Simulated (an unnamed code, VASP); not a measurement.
# MgZr2O3 in VASP and in the unnamed code

INCAR

```
PREC = Accurate
ENCUT = 600
EDIFF = 1E-7
ISMEAR = 0
SIGMA = 0.1
LREAL = F
LASPH = T
NELM = 120
ALGO = Normal
ISIF = 3
LWAVE = F
LCHARG = F
GGA = PE
IBRION = 2
NSW = 80
EDIFFG = -0.001
GGA_COMPAT = F
NELMIN = 4
```

Contents of KPOINTS:

```
Automatic mesh
0
Gamma
  12 12 4
```

POSCAR

```
MgZr2O3
1.0
    2.9996116174      0.0000000000      0.0000000000
   -1.4998058087      2.5977398621      0.0000000000
    0.0000000000      0.0000000000      8.6975369690
Mg Zr O
1 2 3
Direct
    0.0000000000      0.0000000000      0.5000000000
    0.3333333333      0.6666666667      0.1789161874
    0.6666666667      0.3333333333      0.8210838126
    0.3333333333      0.6666666667      0.6369245374
    0.6666666667      0.3333333333      0.3630754626
    0.0000000000      0.0000000000      0.0000000000
```

Input for the unnamed code:

```yaml
crystal:
  lattice:
    - [2.9996116174, 0.0, 0.0]
    - [-1.4998058087, 2.5977398621, 0.0]
    - [0.0, 0.0, 8.697536969]
  atoms:
    - { symbol: Mg, position: [0.0, 0.0, 0.5] }
    - { symbol: Zr, position: [0.3333333333, 0.6666666667, 0.1789161874] }
    - { symbol: Zr, position: [0.6666666667, 0.3333333333, 0.8210838126] }
    - { symbol: O, position: [0.3333333333, 0.6666666667, 0.6369245374] }
    - { symbol: O, position: [0.6666666667, 0.3333333333, 0.3630754626] }
    - { symbol: O, position: [0.0, 0.0, 0.0] }
basis:
  ecutwfc: 420
kpoints:
  mp_grid: { grid: [12, 12, 4] }
hamiltonian:
  xc: pbe
scf:
  occupations: { method: gaussian, width: 0.1 }
output:
  forces: true
  stress: true
  eigenvalues: true
relax:
  adjacent_minimum: "off"
  f_tol: 0.001
  max_steps: 60
  cell: { stress_tol: 0.01 }
```

Alike in both runs: task relaxation of cell and atoms; functional PBE; k mesh 12 × 12 × 4; occupations gaussian, width 0.1 eV; no spin polarisation.

|  | VASP | unnamed code |
| --- | --- | --- |
| version | VASP 6.6.1 | unnamed code |
| potentials or method | VASP PAW PBE potentials, release 64 (Mg, Zr_sv, O) | scalar-relativistic, plane waves, PAW |
| plane-wave cutoff (eV) | 600 | 420 |
| valence electrons in the cell | 44 | 52 |

The unnamed code gave:

* gap on the k mesh at the Fermi level, each at its own relaxed structure (eV): none
* relaxed volume (Å³/atom): 11.30
* relaxed length of the cell vector where the two differ most in proportion (Å): 3.000

**Question.** Which values does VASP return?

**Answer.** gap on the k mesh at the Fermi level, each at its own relaxed structure (eV): none; relaxed volume (Å³/atom): 11.28; relaxed length of the cell vector where the two differ most in proportion (Å): 2.998.

A gap of «none» marks a metal or a gap that the smearing closes. VASP's potentials hold 44 valence electrons a cell and the unnamed code's 52, so a difference there can come from the potentials and not from the codes.

Time and hardware:

|  | VASP | unnamed code |
| --- | --- | --- |
| wall time | not given | 7.3 s |
| run on | 1 core | 3 threads |
| processor | virtual AMD Turin | Intel Xeon at 2.7 GHz |
| launch command | `mpirun -np 1 vasp_std > vasp.out` | `dft run input.yaml --threads 3 --pin off --max-ram 7680MiB --backend cpu --events-out ev --progress --plain --runs-dir out` |

Each run was timed once on a shared host, so it is rough. The unnamed code's time covers its whole relaxation, of 2 steps. The unnamed code was a development build. These times show the scale of the cost.
